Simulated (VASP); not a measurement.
A run of VASP 6.6.1:

Contents of POSCAR:

```
Cd
1.0
    2.9710911519      0.0000000000      0.0000000000
   -1.4855455759      2.5730404145      0.0000000000
    0.0000000000      0.0000000000     12.2536698062
Cd
4
Direct
    0.0000000000      0.0000000000      0.0000000000
    0.3333333333      0.6666666667      0.2500000000
    0.0000000000      0.0000000000      0.5000000000
    0.6666666667      0.3333333333      0.7500000000
```

INCAR.step1

```
SYSTEM = Cd
ALGO = Normal ; EDIFF = 1E-4
ENCUT = 520 ; GGA = PE
ISMEAR = 0 ; LASPH = .TRUE.
LCHARG = .FALSE. ; LREAL = .FALSE.
LWAVE = .TRUE. ; NBANDS = 32
NELM = 80 ; PREC = Accurate
SIGMA = 0.1
```

INCAR.step2

```
SYSTEM = Cd
ALGO = Normal ; EDIFF = 1E-6
ENCUT = 520 ; ISIF = 2
ISMEAR = 0 ; ISTART = 1
LASPH = .TRUE. ; LCHARG = .TRUE.
LELF = .TRUE. ; LMIXTAU = .TRUE.
LREAL = .FALSE. ; LVHAR = .TRUE.
LWAVE = .FALSE. ; METAGGA = R2SCAN
NBANDS = 32 ; NELM = 80
PREC = Accurate ; SIGMA = 0.1
```

Contents of KPOINTS:

```
k-points
0
G
  15 15 4
  0 0 0
```

Potentials or basis: VASP PAW PBE potentials, release 64 (Cd).

The run is started by

```sh
$ cat potpaw_PBE.64/Cd/POTCAR > POTCAR
$ cp INCAR.step1 INCAR
$ mpirun -np 1 vasp_std > vasp.out
$ cp INCAR.step2 INCAR
$ mpirun -np 1 vasp_std > vasp.out
```

Hardware: 1 thread of Intel(R) Xeon(R) 6975P-C (Granite Rapids) (shared host).

Estimate the wall time of this run.

Run time: 13 min on 1 thread of Intel(R) Xeon(R) 6975P-C (Granite Rapids), on a shared host, peak memory 0.35 GiB. Counts: k points 81.
